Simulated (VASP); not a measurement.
# V (P6/mmm) in VASP: relaxation of cell and atoms with PBEsol

Aim: the relaxation of cell and atoms of V with PBEsol.

All numbers are computed with VASP 6.6.1; they aren't measurements. Logs are shortened: lines on timing, memory, paths and dates and some standing lists are left out, and cuts for length are marked.

### 1 The cell of the first run

The structure is hexagonal, space group P6/mmm (No. 191). The conventional cell has a = 4.403 Å, b = 4.403 Å, c = 2.344 Å, α = 90.00°, β = 90.00°, γ = 120.00°. Within 3.1 Å of V (site symmetry 6/mmm) lie 14 V at 2.34 to 2.80 Å. V (site symmetry -6m2) has 11 V at 2.34 to 2.80 Å within 3.1 Å.

### 2 Relaxation of cell and atoms, PBEsol

File INCAR:

```
  PREC = Accurate
  ENCUT = 600
  EDIFF = 1E-6
  ISMEAR = 0
  SIGMA = 0.1
  LREAL = False
  LASPH = True
  NELM = 60
  ALGO = Fast
  ISIF = 3
  LWAVE = False
  LCHARG = False
  GGA = PS
  IBRION = 2
  NSW = 80
  EDIFFG = -0.01
```

File KPOINTS:

```
regular mesh
0
Gamma
  12 12 18
```

File POSCAR:

```
V
1.0
    4.4027414692      0.0000000000      0.0000000000
   -2.2013707346      3.8128859587      0.0000000000
    0.0000000000      0.0000000000      2.3438345491
V
3
Direct
    0.0000000000      0.0000000000      0.0000000000
    0.3333333333      0.6666666667      0.5000000000
    0.6666666667      0.3333333333      0.5000000000
```

Potentials or basis: VASP PAW PBE potentials, release 64 (V_sv).

Started as:

```sh
$ cat potpaw_PBE.64/V_sv/POTCAR > POTCAR
$ mpirun -np 1 vasp_std > vasp.out
```

OUTCAR:

```text
PREC = Accurate
   ENCUT = 600
   EDIFF = 1E-6
   ISMEAR = 0
   LREAL = False
   LASPH = True
   NELM = 60
   ISIF = 3
   GGA = PS
   IBRION = 2
   NSW = 80
   EDIFFG = -0.01

 ion  position               nearest neighbor table
   1  0.000  0.000  0.000-   2 2.80   3 2.80   2 2.80   3 2.80   3 2.80   3 2.80   2 2.80   2 2.80
                             3 2.80   3 2.80   2 2.80   2 2.80
   2  0.333  0.667  0.500-   3 2.54   3 2.54   3 2.54   1 2.80   1 2.80   1 2.80   1 2.80   1 2.80
                             1 2.80
   3  0.667  0.333  0.500-   2 2.54   2 2.54   2 2.54   1 2.80   1 2.80   1 2.80   1 2.80   1 2.80
                             1 2.80

  LATTYP: Found a hexagonal cell.
 ALAT       =     4.4027414692
 C/A-ratio  =     0.5323579787

  Lattice vectors:

 A1 = (   4.4027414692,   0.0000000000,   0.0000000000)
 A2 = (  -2.2013707346,   3.8128859587,   0.0000000000)
 A3 = (   0.0000000000,   0.0000000000,   2.3438345491)

Analysis of symmetry for initial positions (statically):
=====================================================================
 Subroutine PRICEL returns:
 Original cell was already a primitive cell.

 Routine SETGRP: Setting up the symmetry group for a
 hexagonal supercell.

 Subroutine GETGRP returns: Found 24 space group operations
 (whereof 24 operations were pure point group operations)
 out of a pool of 24 trial point group operations.

The static configuration has the point symmetry D_6h.

Analysis of symmetry for dynamics (positions and initial velocities):
=====================================================================
 Subroutine PRICEL returns:
 Original cell was already a primitive cell.

 Routine SETGRP: Setting up the symmetry group for a
 hexagonal supercell.

 Subroutine GETGRP returns: Found 24 space group operations
 (whereof 24 operations were pure point group operations)
 out of a pool of 24 trial point group operations.

The dynamic configuration has the point symmetry D_6h.

 Subroutine INISYM returns: Found 24 space group operations
 (whereof 24 operations are pure point group operations),
 and found     1 'primitive' translations

----------------------------------------------------------------------------------------

                                     Primitive cell

  volume of cell :      39.3463

  direct lattice vectors                    reciprocal lattice vectors
     4.402741469  0.000000000  0.000000000     0.227131211  0.131134266  0.000000000
    -2.201370735  3.812885959  0.000000000     0.000000000  0.262268531  0.000000000
     0.000000000  0.000000000  2.343834549     0.000000000  0.000000000  0.426651276

  length of vectors
     4.402741469  4.402741469  2.343834549     0.262268531  0.262268531  0.426651276

  position of ions in fractional coordinates (direct lattice)
     0.000000000  0.000000000  0.000000000
     0.333333333  0.666666667  0.500000000
     0.666666667  0.333333333  0.500000000

  ion indices of the primitive-cell ions
   primitive index   ion index
                 1           1
                 2           2
                 3           3

----------------------------------------------------------------------------------------

 KPOINTS: regular mesh

Automatic generation of k-mesh.
 Grid dimensions read from file:
 generate k-points for:   12   12   18

 Generating k-lattice:

  Cartesian coordinates                     Fractional coordinates (reciprocal lattice)
     0.018927601  0.010927855  0.000000000     0.083333333 -0.000000000  0.000000000
     0.000000000  0.021855711  0.000000000     0.000000000  0.083333333  0.000000000
     0.000000000  0.000000000  0.023702849     0.000000000  0.000000000  0.055555556

  Length of vectors
     0.021855711  0.021855711  0.023702849

  Shift w.r.t. Gamma in fractional coordinates (k-lattice)
     0.000000000  0.000000000  0.000000000

 Subroutine IBZKPT returns following result:
 ===========================================

 Found    190 irreducible k-points:

 Following reciprocal coordinates:
            Coordinates               Weight
  0.000000  0.000000  0.000000      1.000000
  0.083333  0.000000  0.000000      6.000000
  0.166667  0.000000  0.000000      6.000000
  0.250000  0.000000  0.000000      6.000000
  0.333333  0.000000  0.000000      6.000000
  0.416667  0.000000  0.000000      6.000000
[... 16 lines left out ...]
  0.250000  0.000000  0.055556     12.000000
  0.333333  0.000000  0.055556     12.000000
 [... further k-points ...]
   k-points           NKPTS =    190   k-points in BZ     NKDIM =    190   number of bands    NBANDS=     23
   number of dos      NEDOS =    301   number of ions     NIONS =      3
   total plane-waves  NPLWV =  25920
   dimension x,y,z NGX =    36 NGY =   36 NGZ =   20
   dimension x,y,z NGXF=    72 NGYF=   72 NGZF=   40
   ions per type =               3
   NGX,Y,Z   is equivalent  to a cutoff of  13.59, 13.59, 14.19 a.u.
   NGXF,Y,Z  is equivalent  to a cutoff of  27.19, 27.19, 28.37 a.u.
 SYSTEM =  unknown system
   PREC   = accura    normal or accurate (medium, high low for compatibility)
   ISTART =      0    job   : 0-new  1-cont  2-samecut
   ICHARG =      2    charge: 1-file 2-atom 10-const
   ISPIN  =      1    spin polarized calculation?
   LNONCOLLINEAR =      F non collinear calculations
   LSORBIT =      F    spin-orbit coupling
   LASPH  =      T    aspherical Exc in radial PAW
   ENCUT  =  600.0 eV  44.10 Ry    6.64 a.u.   8.79  8.79  4.68*2*pi/ulx,y,z
   NELM   =     60;   NELMIN=  2; NELMDL= -5     # of ELM steps
   EDIFF  = 0.1E-05   stopping-criterion for ELM
   LREAL  =      F    real-space projection
   EDIFFG = -.1E-01   stopping-criterion for IOM
   NSW    =     80    number of steps for IOM
   IBRION =      2    ionic relax: 0-MD 1-quasi-New 2-CG
   NFREE  =      1    steps in history (QN), initial steepest desc. (CG)
   ISIF   =      3    stress and relaxation
   ISYM   =      2    0-nonsym 1-usesym 2-fastsym
   POTIM  = 0.5000    time-step for ionic-motion
   TEBEG  =    0.0;   TEEND  =   0.0 temperature during run
   PSTRESS=    0.0 pullay stress
   NELECT =      39.0000    total number of electrons
   NUPDOWN=      -1.0000    fix difference up-down
   EMIN   =  10.00;   EMAX   =-10.00  energy-range for DOS
   EFERMI =   0.00;   METHOD = LEGACY
   ISMEAR =     0;   SIGMA  =   0.10  broadening in eV -4-tet -1-fermi 0-gaus
   EFERMI_NEDOS =   21; number of points for ismear=-14 and -15
   IALGO  =     68    algorithm
   IMIX   =      4    mixing-type and parameters
     AMIX     =   0.40;   BMIX     =  1.00
     AMIX_MAG =   1.60;   BMIX_MAG =  1.00
  volume/ion in A,a.u.               =      13.12        88.51
  Fermi-wavevector in a.u.,A,eV,Ry     =   1.632281  3.084565 36.250584  2.664343
  Thomas-Fermi vector in A             =   2.724278
   LORBIT       =      0    0 simple, 1 ext, 2 COOP (PROOUT), +10 PAW based schemes
   GGA     = PS    functional components
   LHFCALC =     F    Hartree Fock is set to
   AEXX    =    0.0000 exact exchange contribution
   IVDW    =     0    specifies the selected vdW correction
   LEPSILON=     F    determine dielectric tensor
   LRPA    =     F    only Hartree local field effects (RPA)
 conjugate gradient relaxation of ions
 non-spin polarized calculation
 RMM-DIIS sequential band-by-band and
 Gauss-broadening in eV      SIGMA  =   0.10
  energy-cutoff  :      600.00
  volume of cell :       39.35
 maximum number of plane-waves:      1342
 NGX is ok and might be reduce to    36
   NGX = 17   NGY = 17   NGZ =  9

--------------------------------------- Ionic step        1  -------------------------------------------

 number of electron      38.9999989 magnetization

 Free energy of the ion-electron system (eV)
  ---------------------------------------------------
  ext. energy  EPLUGINS =         0.00000000
  ---------------------------------------------------
  free energy    TOTEN  =       -28.50201580 eV

  energy without entropy =      -28.48451168  energy(sigma->0) =      -28.49326374

------------------------ aborting loop because EDIFF is reached ----------------------------------------

  FORCE on cell =-STRESS in cart. coord.  units (eV):
  Direction    XX          YY          ZZ          XY          YZ          ZX
  --------------------------------------------------------------------------------------
  -------------------------------------------------------------------------------------
  Total        0.0647730      0.0647730      0.2464020      0.0000000      0.0000000      0.0000000
  in kB        2.6375494      2.6375494     10.0334638      0.0000000      0.0000000      0.0000000
  external PRESSURE =       5.1028542 kB  Pullay stress =       0.0000000 kB
[... 22 lines left out ...]
  energy  without entropy=      -28.4845116787  energy(sigma->0) =      -28.49326374

--------------------------------------- Ionic step        2  -------------------------------------------

 number of electron      38.9999985 magnetization

 E-fermi :   9.9893     XC(G=0): -13.1517

 val. band max:        9.9852766254   @ k =   0.3333   0.2500   0.3889
 cond. band min:       9.9966174683   @ k =   0.2500   0.1667   0.2778
 fundamental gap:      0.0113408429
 Fermi energy:         9.9892773643

 k-point     1 :       0.0000    0.0000    0.0000
  band No.  band energies     occupation
      1     -53.6716      2.00000
      2     -53.5128      2.00000
      3     -53.4497      2.00000
      4     -27.7675      2.00000
      5     -27.7675      2.00000
      6     -27.6528      2.00000
[... 686 lines left out ...]
  energy  without entropy=      -28.4846221208  energy(sigma->0) =      -28.49346638

--------------------------------------- Ionic step        4  -------------------------------------------

 number of electron      38.9999986 magnetization

 Free energy of the ion-electron system (eV)
  ---------------------------------------------------
  ext. energy  EPLUGINS =         0.00000000
  ---------------------------------------------------
  free energy    TOTEN  =       -28.50235103 eV

  energy without entropy =      -28.48457290  energy(sigma->0) =      -28.49346197

 E-fermi :  10.0333     XC(G=0): -13.1711

 val. band max:       10.0285632981   @ k =   0.3333   0.2500   0.3889
 cond. band min:      10.0406264857   @ k =   0.2500   0.1667   0.2778
 fundamental gap:      0.0120631875
 Fermi energy:        10.0333344616

 k-point     1 :       0.0000    0.0000    0.0000
  band No.  band energies     occupation
      1     -53.6245      2.00000
      2     -53.4631      2.00000
      3     -53.4000      2.00000
      4     -27.7220      2.00000
      5     -27.7220      2.00000
      6     -27.6055      2.00000
[... 645 lines left out ...]
  FREE ENERGIE OF THE ION-ELECTRON SYSTEM (eV)
  ---------------------------------------------------
  free  energy   TOTEN  =       -28.5023510346 eV

  energy  without entropy=      -28.4845729017  energy(sigma->0) =      -28.49346197

 reached required accuracy - stopping structural energy minimisation
```

Run time: 4.7 min. Hardware: 1 thread of Intel Xeon 6975P-C (Granite Rapids), shared host; peak memory 0.28 GiB.

What came out:

```
Free energy                            : -28.5024 eV
Relaxed volume                         : 13.15 Å³/atom
Relaxed cell                           : a = 4.402 Å, b = 4.402 Å, c = 2.350 Å, α = 90.00°, β = 90.00°, γ = 120.00°
Space group after relaxing (to 0.05 Å) : P6/mmm (No. 191)
Energy gained by relaxing              : 0.1 meV/atom
Ionic steps                            : 4
Pressure after relaxing                : 0.0 GPa
```

Step by step:
| step | energy change (eV) | largest force (eV/Å) | pressure (GPa) | volume (Å³) |
| --- | --- | --- | --- | --- |
| 1 | 0.0000 | 0.0000 | 0.51 | 39.35 |
| 2 | -0.0001 | 0.0000 | -0.65 | 39.58 |
| 3 | -0.0003 | 0.0000 | -0.10 | 39.47 |
| 4 | -0.0003 | 0.0000 | -0.03 | 39.45 |

Final structure:
```
V
1.0
     4.40228    0.00000    0.00000
    -2.20114    3.81249    0.00000
     0.00000    0.00000    2.35030
V
3
Direct
  0.00000 0.00000 0.00000
  0.33333 0.66667 0.50000
  0.66667 0.33333 0.50000
```

Caveat: the PAW data sets were made with another functional, which shifts forces and pressure a little.
